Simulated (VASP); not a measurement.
# TaNiN2 in VASP: notebook, part 3 of 3

VASP 6.6.1. Earlier steps stand in the parts before.

### 4 Single point, PBE

Input file INCAR:

```
SYSTEM = TaNiN2
PREC = Accurate
ENCUT = 520
EDIFF = 1E-6
ISMEAR = 1
SIGMA = 0.0145
LREAL = .FALSE.
LASPH = .TRUE.
NELM = 100
ALGO = Normal
ISIF = 2
LWAVE = .FALSE.
LCHARG = .TRUE.
GGA = PE
LELF = .TRUE.
LVHAR = .TRUE.
NBANDS = 24
ISYM = 0
```

Input file KPOINTS:

```
Automatic mesh
0
Gamma
  7 7 7
  0.5 0.5 0.5
```

Input file POSCAR:

```
TaNiN2
1.0
    3.1243073349     -0.0019658399     -0.0032921710
   -1.5638566410      2.7047463093      0.0032915863
   -0.0049671582     -1.7989844023      5.8219215463
Ta Ni N
1 1 2
Direct
    0.5000000000      0.0000000000      0.5000000000
    0.0000000000      0.0000000000      0.0000000000
    0.1043555147      0.2104689182      0.3148244330
    0.8956444853      0.7895310818      0.6851755670
```

Potentials or basis: VASP PAW PBE potentials, release 64 (Ta_pv, Ni, N).

Run with:

```sh
$ cat potpaw_PBE.64/Ta_pv/POTCAR potpaw_PBE.64/Ni/POTCAR potpaw_PBE.64/N/POTCAR > POTCAR
$ mpirun -np 1 vasp_std > vasp.out
```

OUTCAR:

```text
SYSTEM = TaNiN2
   PREC = Accurate
   ENCUT = 520
   EDIFF = 1E-6
   ISMEAR = 1
   LREAL = .FALSE.
   LASPH = .TRUE.
   NELM = 100
   ISIF = 2
   GGA = PE
   ISYM = 0

 ion  position               nearest neighbor table
   1  0.500  0.000  0.500-   3 2.10   4 2.10   3 2.10   4 2.10   3 2.10   4 2.10
   2  0.000  0.000  0.000-   3 1.83   4 1.83
   3  0.104  0.210  0.315-   2 1.83   1 2.10   1 2.10   1 2.10
   4  0.896  0.790  0.685-   2 1.83   1 2.10   1 2.10   1 2.10

IMPORTANT INFORMATION: All symmetrisations will be switched off!
NOSYMM: (Re-)initialisation of all symmetry stuff for point group C_1.

----------------------------------------------------------------------------------------

                                     Primitive cell

  volume of cell :      49.1892

  direct lattice vectors                    reciprocal lattice vectors
     3.124307335 -0.001965840 -0.003292171     0.320247963  0.185094159  0.057467663
    -1.563856641  2.704746309  0.003291586     0.000353076  0.369785530  0.114264706
    -0.004967158 -1.798984402  5.821921546     0.000180894 -0.000104402  0.171732490

  length of vectors
     3.124309688  3.124309688  6.093532641     0.374327581  0.387037319  0.171732617

  position of ions in fractional coordinates (direct lattice)
     0.500000000  0.000000000  0.500000000
     0.000000000  0.000000000  0.000000000
     0.104355515  0.210468918  0.314824433
     0.895644485  0.789531082  0.685175567

  ion indices of the primitive-cell ions
   primitive index   ion index
                 1           1
                 2           2
                 3           3
                 4           4

----------------------------------------------------------------------------------------

 KPOINTS: Automatic mesh

Automatic generation of k-mesh.
 Grid dimensions read from file:
 generate k-points for:    7    7    7

 Generating k-lattice:

  Cartesian coordinates                     Fractional coordinates (reciprocal lattice)
     0.045749709  0.026442023  0.008209666     0.142857143 -0.000000000 -0.000000000
     0.000050439  0.052826504  0.016323529     0.000000000  0.142857143  0.000000000
     0.000025842 -0.000014915  0.024533213     0.000000000  0.000000000  0.142857143

  Length of vectors
     0.053475369  0.055291046  0.024533231

  Shift w.r.t. Gamma in fractional coordinates (k-lattice)
     0.500000000  0.500000000  0.500000000

 Subroutine IBZKPT returns following result:
 ===========================================

 Found    172 irreducible k-points:

 Following reciprocal coordinates:
            Coordinates               Weight
  0.071429  0.071429  0.071429      2.000000
  0.071429  0.071429 -0.214286      2.000000
  0.214286  0.071429  0.071429      2.000000
  0.071429  0.214286 -0.357143      2.000000
  0.357143  0.071429  0.071429      2.000000
  0.071429  0.357143  0.500000      2.000000
[... 16 lines left out ...]
  0.214286 -0.357143  0.071429      2.000000
 -0.214286  0.214286  0.071429      2.000000
 [... further k-points ...]
   k-points           NKPTS =    172   k-points in BZ     NKDIM =    172   number of bands    NBANDS=     24
   number of dos      NEDOS =    301   number of ions     NIONS =      4
   total plane-waves  NPLWV =  27648
   dimension x,y,z NGX =    24 NGY =   24 NGZ =   48
   dimension x,y,z NGXF=    48 NGYF=   48 NGZF=   96
   ions per type =               1   1   2
   NGX,Y,Z   is equivalent  to a cutoff of  12.77, 12.77, 13.10 a.u.
   NGXF,Y,Z  is equivalent  to a cutoff of  25.54, 25.54, 26.19 a.u.
 SYSTEM =  TaNiN2
   PREC   = accura    normal or accurate (medium, high low for compatibility)
   ISTART =      0    job   : 0-new  1-cont  2-samecut
   ICHARG =      2    charge: 1-file 2-atom 10-const
   ISPIN  =      1    spin polarized calculation?
   LNONCOLLINEAR =      F non collinear calculations
   LSORBIT =      F    spin-orbit coupling
   LASPH  =      T    aspherical Exc in radial PAW
   ENCUT  =  520.0 eV  38.22 Ry    6.18 a.u.   5.81  5.81 11.33*2*pi/ulx,y,z
   NELM   =    100;   NELMIN=  2; NELMDL= -5     # of ELM steps
   EDIFF  = 0.1E-05   stopping-criterion for ELM
   LREAL  =      F    real-space projection
   EDIFFG = 0.1E-04   stopping-criterion for IOM
   NSW    =      0    number of steps for IOM
   IBRION =     -1    ionic relax: 0-MD 1-quasi-New 2-CG
   NFREE  =      0    steps in history (QN), initial steepest desc. (CG)
   ISIF   =      2    stress and relaxation
   ISYM   =      0    0-nonsym 1-usesym 2-fastsym
   POTIM  = 0.5000    time-step for ionic-motion
   TEBEG  =    0.0;   TEEND  =   0.0 temperature during run
   PSTRESS=    0.0 pullay stress
   NELECT =      31.0000    total number of electrons
   NUPDOWN=      -1.0000    fix difference up-down
   EMIN   =  10.00;   EMAX   =-10.00  energy-range for DOS
   EFERMI =   0.00;   METHOD = LEGACY
   ISMEAR =     1;   SIGMA  =   0.01  broadening in eV -4-tet -1-fermi 0-gaus
   EFERMI_NEDOS =   21; number of points for ismear=-14 and -15
   IALGO  =     38    algorithm
   IMIX   =      4    mixing-type and parameters
     AMIX     =   0.40;   BMIX     =  1.00
     AMIX_MAG =   1.60;   BMIX_MAG =  1.00
  volume/ion in A,a.u.               =      12.30        82.99
  Fermi-wavevector in a.u.,A,eV,Ry     =   1.403585  2.652392 26.804179  1.970052
  Thomas-Fermi vector in A             =   2.526232
   LORBIT       =      0    0 simple, 1 ext, 2 COOP (PROOUT), +10 PAW based schemes
   GGA     = PE    functional components
   LHFCALC =     F    Hartree Fock is set to
   AEXX    =    0.0000 exact exchange contribution
   IVDW    =     0    specifies the selected vdW correction
   LEPSILON=     F    determine dielectric tensor
   LRPA    =     F    only Hartree local field effects (RPA)
 non-spin polarized calculation
 Methfessel and Paxton  Order N= 1 SIGMA  =   0.01
  energy-cutoff  :      520.00
  volume of cell :       49.19
 maximum number of plane-waves:      1340
   NGX = 11   NGY = 11   NGZ = 23

 number of electron      31.0000001 magnetization

 Free energy of the ion-electron system (eV)
  ---------------------------------------------------
  ext. energy  EPLUGINS =         0.00000000
  ---------------------------------------------------
  free energy    TOTEN  =       -35.66900005 eV

  energy without entropy =      -35.66888934  energy(sigma->0) =      -35.66896315

 E-fermi :   5.3491     XC(G=0): -11.6234

 val. band max:        5.3431669163   @ k =  -0.3571   0.3571   0.2143
 cond. band min:       5.3504342562   @ k =   0.5000  -0.3571   0.0714
 fundamental gap:      0.0072673399
 Fermi energy:         5.3490926516

 k-point     1 :       0.0714    0.0714    0.0714
  band No.  band energies     occupation
      1     -29.9534      2.00000
      2     -29.7361      2.00000
      3     -29.6631      2.00000
      4     -10.5819      2.00000
      5      -8.4154      2.00000
      6      -1.7488      2.00000
[... 16 lines left out ...]
     23      14.4756      0.00000
     24      15.0242      0.00000

 k-point     2 :       0.0714    0.0714   -0.2143
  band No.  band energies     occupation
      1     -29.9534      2.00000
      2     -29.7361      2.00000
      3     -29.6631      2.00000
      4     -10.5819      2.00000
      5      -8.4154      2.00000
      6      -1.7488      2.00000
[... 16 lines left out ...]
     23      14.4756      0.00000
     24      15.0242      0.00000

 k-point     3 :       0.2143    0.0714    0.0714
  band No.  band energies     occupation
      1     -29.9782      2.00000
      2     -29.9064      2.00000
      3     -29.7247      2.00000
      4      -9.7734      2.00000
      5      -8.7990      2.00000
      6      -0.8902      2.00000
[... 16 lines left out ...]
     23      15.3013      0.00000
     24      15.9822      0.00000
[... 514 lines left out ...]
 k-point    23 :       0.2143   -0.3571    0.0714
  band No.  band energies     occupation
      1     -30.0562      2.00000
      2     -29.8876      2.00000
      3     -29.7753      2.00000
      4      -9.4876      2.00000
      5      -8.8345      2.00000
      6      -0.7762      2.00000
[... 16 lines left out ...]
     23      15.0067      0.00000
     24      15.7821      0.00000

 k-point    24 :      -0.2143    0.2143    0.0714
  band No.  band energies     occupation
      1     -29.9269      2.00000
      2     -29.8953      2.00000
      3     -29.6952      2.00000
      4     -10.0856      2.00000
      5      -8.6440      2.00000
      6      -1.2454      2.00000
[... 16 lines left out ...]
     23      15.2191      0.00000
     24      15.6176      0.00000

 [... further k-points ...]
[... 5 lines left out ...]
  --------------------------------------------------------------------------------------
  -------------------------------------------------------------------------------------
  Total        0.1503331      0.1527403      0.2295651      0.0021939      0.0012758     -0.0022867
  in kB        4.8966095      4.9750142      7.4773307      0.0714597      0.0415547     -0.0744829
  external PRESSURE =       5.7829848 kB  Pullay stress =       0.0000000 kB

 VOLUME and BASIS-vectors are now :
 -----------------------------------------------------------------------------
  energy-cutoff  :      520.00
  volume of cell :       49.19
      direct lattice vectors                 reciprocal lattice vectors
     3.124307335 -0.001965840 -0.003292171     0.320247963  0.185094159  0.057467663
    -1.563856641  2.704746309  0.003291586     0.000353076  0.369785530  0.114264706
    -0.004967158 -1.798984402  5.821921546     0.000180894 -0.000104402  0.171732490

 POSITION                                       TOTAL-FORCE (eV/Angst)
 -----------------------------------------------------------------------------------
      1.55967     -0.90048      2.90931        -0.000000      0.000000     -0.000003
      0.00000      0.00000      0.00000        -0.000000      0.000000     -0.000000
     -0.00467      0.00270      1.83323         0.000084     -0.000121     -0.016892
      1.56015      0.90110      3.98869        -0.000084      0.000121      0.016896
 -----------------------------------------------------------------------------------
    total drift:                                0.000002      0.000001      0.000005

  FREE ENERGIE OF THE ION-ELECTRON SYSTEM (eV)
  ---------------------------------------------------
  free  energy   TOTEN  =       -35.6690000504 eV

  energy  without entropy=      -35.6688893368  energy(sigma->0) =      -35.66896315
```

OSZICAR:

```text
N       E                     dE             d eps       ncg     rms          rms(c)
DAV:   1     0.247205484073E+03    0.24721E+03   -0.15200E+04  8344   0.140E+03
DAV:   2    -0.233976107747E+02   -0.27060E+03   -0.25017E+03  9208   0.369E+02
DAV:   3    -0.437396311210E+02   -0.20342E+02   -0.19628E+02 10800   0.104E+02
DAV:   4    -0.441887594640E+02   -0.44913E+00   -0.44841E+00  8816   0.169E+01
DAV:   5    -0.441997321416E+02   -0.10973E-01   -0.10971E-01 10960   0.258E+00    0.331E+01
DAV:   6    -0.460513323005E+02   -0.18516E+01   -0.10001E+02 11696   0.113E+02    0.342E+01
DAV:   7    -0.356644002987E+02    0.10387E+02   -0.32350E+01 10432   0.932E+01    0.990E+00
DAV:   8    -0.357249784145E+02   -0.60578E-01   -0.26178E+00  9016   0.103E+01    0.516E+00
DAV:   9    -0.356698505109E+02    0.55128E-01   -0.14633E-01 12240   0.562E+00    0.984E-01
DAV:  10    -0.356689133840E+02    0.93713E-03   -0.16459E-02  9328   0.124E+00    0.511E-01
DAV:  11    -0.356696078379E+02   -0.69445E-03   -0.35576E-03 11960   0.861E-01    0.286E-01
DAV:  12    -0.356690969237E+02    0.51091E-03   -0.40070E-03 11720   0.917E-01    0.125E-01
DAV:  13    -0.356690259624E+02    0.70961E-04   -0.17195E-04 11272   0.149E-01    0.650E-02
DAV:  14    -0.356690005742E+02    0.25388E-04   -0.72004E-05 12360   0.885E-02    0.120E-02
DAV:  15    -0.356690000504E+02    0.52376E-06   -0.95734E-06  7936   0.253E-02
   1 F= -.35669000E+02 E0= -.35668963E+02  d E =-.110714E-03
```

Run time: 5.4 min. Hardware: 1 thread of AMD EPYC 7R43 (Zen 3), shared host; peak memory 0.29 GiB.

What came out:

| Item | Value |
| --- | --- |
| Free energy | -35.6690 eV |
| Pressure | 0.6 GPa |
| Largest force | 0.017 eV/Å |
| Band gap on the k mesh | zero (an odd number of electrons rules out a gap without spin polarisation) |

Forces on the atoms (eV/Å):
```
Ta   0.000  0.000  0.000
Ni   0.000  0.000  0.000
N    0.000  0.000 -0.017
N    0.000  0.000  0.017
```

Levels at points of the mesh, in eV from the Fermi level:
```tsv
k point	band 12	band 13	band 14	band 15	band 16	band 17	band 18	band 19	band 20	band 21
(0.50, 0.50, 0.50)	-1.89	-1.17	-0.70	-0.17	0.00	1.65	3.60	3.66	3.67	7.20
```

Caveat: spin-orbit coupling is left out, which moves the levels of the heavy elements; the run has no spin polarisation.

### 5 Single point, PBE+U

This run uses another cell than the first one, of 12.43 Å³/atom.

Input file INCAR:

```
SYSTEM = TaNiN2
ALGO = Normal
EDIFF = 1E-6
ENCUT = 520
GGA = PE
ISIF = 2
ISMEAR = -5
LASPH = .True.
LCHARG = .False.
LDAU = .True.
LDAUJ = 0 0 0
LDAUL = -1 2 -1
LDAUPRINT = 1
LDAUTYPE = 2
LDAUU = 0 5 0
LMAXMIX = 4
LREAL = .False.
LWAVE = .False.
NBANDS = 24
NELM = 150
PREC = Accurate
SIGMA = 0.1
```

Input file KPOINTS:

```
k-points
0
Gamma
  7 7 7
  0 0 0
```

Input file POSCAR:

```
TaNiN2
1.0
    3.1244200324      0.0000002927      0.0000000912
   -1.5622102697      2.7058269738     -0.0000006765
   -0.0000000026     -1.8038833760      5.8787940015
Ta Ni N
1 1 2
Direct
    0.5000000000      0.0000000000      0.5000000000
    0.0000000000      0.0000000000      0.0000000000
    0.1059214791      0.2118429582      0.3177644373
    0.8940785209      0.7881570418      0.6822355627
```

Run with:

```sh
$ cat potpaw_PBE.64/Ta_pv/POTCAR potpaw_PBE.64/Ni/POTCAR potpaw_PBE.64/N/POTCAR > POTCAR
$ mpirun -np 1 vasp_std > vasp.out
```

Run time: 83 s. Hardware: 1 thread of AMD EPYC 7R43 (Zen 3), shared host; peak memory 0.17 GiB.

The run converged. Its results:

```
Free energy            : -32.9299 eV
Pressure               : -1.0 GPa
Largest force          : 0.387 eV/Å
Band gap on the k mesh : zero (an odd number of electrons rules out a gap without spin polarisation)
```

Forces in eV/Å, atoms in the order of the input:
```
Ta   0.000  0.000  0.000
Ni   0.000  0.000  0.000
N    0.000  0.000 -0.387
N    0.000  0.000  0.387
```

Stress tensor (GPa, compression positive):
```
 0.44  0.00  0.00
 0.00  0.44  0.00
 0.00  0.00 -3.85
```

Levels at points of the mesh, in eV from the Fermi level:
```csv
k point,band 13,band 14,band 15,band 16,band 17,band 18,band 19,band 20
"(0.00, 0.00, 0.00)",-1.54,-1.54,-0.77,-0.77,1.46,1.46,2.04,5.04
```

Eigenvalues of the final occupation matrices:
```tsv
site	spin	trace	eigenvalues
site 2 d	1	4.30	0.53 0.93 0.93 0.96 0.96
site 2 d	2	4.30	0.53 0.93 0.93 0.96 0.96
```

Caveat: spin-orbit coupling is left out, which moves the levels of the heavy elements; the run has no spin polarisation; U without spin polarisation on a metal has little footing; tetrahedron occupations give inexact forces and stress in metals.

### 6 The runs side by side

```csv
task,level,U,cell,k mesh,cutoff (eV),smearing,gap on the mesh (eV),pressure (GPa),largest force (eV/Å)
single point,PBE,-,"a = 3.122, b = 3.122, c = 6.099 Å, angles 104.8, 90.0, 120.0°, 4 atoms, atomic positions A",7 × 7 × 7,520,methfessel-paxton 0.0145 eV,none,0.6,-
relaxation of cell and atoms,PBE,-,"relaxed from a = 3.081, b = 3.081, c = 5.982 Å, angles 104.9, 90.0, 120.0°, 4 atoms, atomic positions B",7 × 7 × 7,600,methfessel-paxton 0.0145 eV,none,0.0,-
single point,PBE,-,"a = 3.124, b = 3.124, c = 6.094 Å, angles 104.7, 90.1, 120.1°, 4 atoms, atomic positions A","7 × 7 × 7, shifted",520,methfessel-paxton 0.0145 eV,none,0.6,0.02
single point,PBE+U,Ni d U = 5.0 eV,"a = 3.124, b = 3.124, c = 6.149 Å, angles 104.7, 90.0, 120.0°, 4 atoms, atomic positions C",7 × 7 × 7,520,tetrahedron,none,-1.0,0.39
```

Alike in all rows: potentials or basis VASP PAW PBE potentials, release 64 (Ta_pv, Ni, N); no spin polarisation.

Caveats: spin-orbit coupling is left out, which moves the levels of the heavy elements; the run has no spin polarisation; U without spin polarisation on a metal has little footing (at least some runs); tetrahedron occupations give inexact forces and stress in metals (at least some runs).

Total energies depend on the potentials used, so only differences within one code and one set of settings carry meaning.
